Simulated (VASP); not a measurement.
Wanted: the native input for a VASP 6.6.1 run.

```
Task                   : single point
Functional             : BLYP
Potentials or basis    : VASP PAW PBE potentials, release 64 (Ge_d)
Cutoff                 : 500 eV
k mesh                 : 11 × 11 × 10
Occupations            : methfessel-paxton, width 0.1 eV
Spin                   : no spin polarisation
Dipole correction      : no
Further INCAR settings : ALGO = Normal; EDIFF = 1e-06; NBANDS = 13
```

The structure of Ge lies in POSCAR:

```
Ge
1.0
    1.3971490000     -2.6005160000      0.0000000000
    1.3971490000      2.6005160000      0.0000000000
    0.0000000000      0.0000000000      2.6982310000
Ge
1
Direct
    0.5000000000      0.5000000000      0.0000000000
```

These files were run (other wordings do the same):

INCAR

```
SYSTEM = Ge
PREC     = Accurate       ! precision mode
ENCUT    = 500            ! plane-wave cutoff, eV
EDIFF    = 1E-6           ! SCF threshold, eV
ISMEAR   = 1              ! smearing method
SIGMA    = 0.1            ! smearing width, eV
LREAL    = .False.        ! projectors in reciprocal space
LASPH    = .True.         ! aspherical terms in the spheres
NELM     = 120            ! most SCF steps
ALGO     = Normal         ! electronic algorithm
ISIF     = 2              ! what is computed and relaxed
LWAVE    = .False.        ! write WAVECAR
LCHARG   = .False.        ! write CHGCAR
GGA      = B5             ! functional
ALDAX    = 1.0          
AGGAX    = 1.0          
AGGAC    = 1.0          
ALDAC    = 0.0          
NBANDS   = 13             ! bands
GGA_COMPAT= .False.
```

KPOINTS

```
Automatic mesh
0
Gamma
  11 11 10
  0 0 0
```

Potentials or basis: VASP PAW PBE potentials, release 64 (Ge_d).

Run with:

```bash
$ cat potpaw_PBE.64/Ge_d/POTCAR > POTCAR
$ mpirun -np 1 vasp_std > vasp.out
```

It gave:

```yaml
Pressure: 5.4 GPa
Band_gap_on_the_k_mesh: zero (bands 7 and 8 overlap by 8.86 eV)
```

Caveat: the cell stands under pressure; the PAW data sets were made with another functional, which shifts forces and pressure a little.

It took 23 s on 1 thread of Intel Xeon 8481C (shared host), peak memory 0.17 GiB.
